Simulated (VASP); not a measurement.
Here is a VASP 6.6.1 calculation.

The input INCAR:

```
ALGO = Normal ; DIPOL = 0.5 0.5 0.355
EDIFF = 1E-7 ; EDIFFG = -0.003
ENCUT = 450 ; GGA = PE
GGA_COMPAT = F ; IBRION = 2
IDIPOL = 3 ; ISIF = 2
ISMEAR = 0 ; IVDW = 12
LASPH = T ; LCHARG = F
LDIPOL = T ; LREAL = F
LWAVE = F ; NELM = 120
NELMDL = -8 ; NELMIN = 4
NSW = 40 ; PREC = Accurate
SIGMA = 0.05
```

File KPOINTS:

```
k-points
0
Gamma
  9 9 1
```

The input POSCAR:

```
AlAs
1.0
    4.0381638297      0.0000000000      0.0000000000
   -2.0190819148      3.4971524611      0.0000000000
    0.0000000000      0.0000000000     18.4172773816
Al As
2 2
Selective dynamics
Direct
    0.3333333333      0.6666666667      0.2766804583  F F T
    1.3333333333      0.6666666667      0.4325796818  F F T
    0.6666666667      0.3333333333      0.2443357890  F F F
    1.0000000000      1.0000000000      0.4648837454  F F T
```

Potentials or basis: VASP PAW PBE potentials, release 64 (Al, As).

Run with:

```sh
$ cat potpaw_PBE.64/Al/POTCAR potpaw_PBE.64/As/POTCAR > POTCAR
$ mpirun -np 1 vasp_std > vasp.out
```

(1) Estimate the energy gained by relaxing.

(2) Predict the dispersion energy per atom.

(3) Estimate the band gap on the k mesh.

## Answers

(1) 0.4 meV/atom.

(2) -0.199 eV.

(3) 0.23 eV, indirect (least direct gap 0.28 eV).

The PBE+D3(BJ) relaxation behind this (4 atoms in its input) took 5 min (wall time) on one MPI rank of Intel Xeon 6975P-C. The host was shared, so the time is rough.
